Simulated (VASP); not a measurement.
Runs of VASP 6.6.1 on IrS. The structure is that of space group Fm-3m (No. 225), or close to it. The cells are those of the table. 

```csv
task,cell,gap on the mesh (eV),pressure (GPa)
single point,"a = 3.362 Å, angles 60.0°, 2 atoms",none,21.7
relaxation of cell and atoms,"relaxed to 10 GPa from a = 3.779 Å, angles 60.0°, 2 atoms",none,10.0
relaxation of cell and atoms,"relaxed to 30 GPa from a = 3.779 Å, angles 60.0°, 2 atoms",none,30.0
single point,"a = 3.401 Å, angles 60.0°, 2 atoms",none,(a)
relaxation of cell and atoms,"relaxed to 20 GPa from a = 3.779 Å, angles 60.0°, 2 atoms",none,20.0
```

Alike in all rows: level PBEsol; potentials or basis VASP PAW PBE potentials, release 64 (Ir, S); no spin polarisation; k mesh 9 × 9 × 9; cutoff (eV) 500; smearing fermi-dirac 0.05 eV.

**Question.** Estimate the missing entries.

**Answer.** (a) 11.4.

Caveats: the PAW data sets were made with another functional, which shifts forces and pressure a little; spin-orbit coupling is left out, which moves the levels of the heavy elements; the cell is relaxed towards a set pressure, so the run minimises the enthalpy, not the energy (at least some runs); the cell stands under pressure (at least some runs).

A k mesh can miss the band edges, and the runs leave out spin-orbit coupling on Ir.

A gap of «none» marks levels without a gap at the run's occupations.

Wall-clock times with 2 atoms in the input: PBEsol single point (2 runs), 9.5 to 9.6 s each; PBEsol cell relaxation (3 runs), 64 to 78 s each. They ran on one MPI rank of AMD EPYC 9R45 (Zen 5). Launch command: `mpirun -np 1 vasp_std > vasp.out`. The times give a sense of scale, and aren't a controlled comparison. The hosts were shared with other jobs.
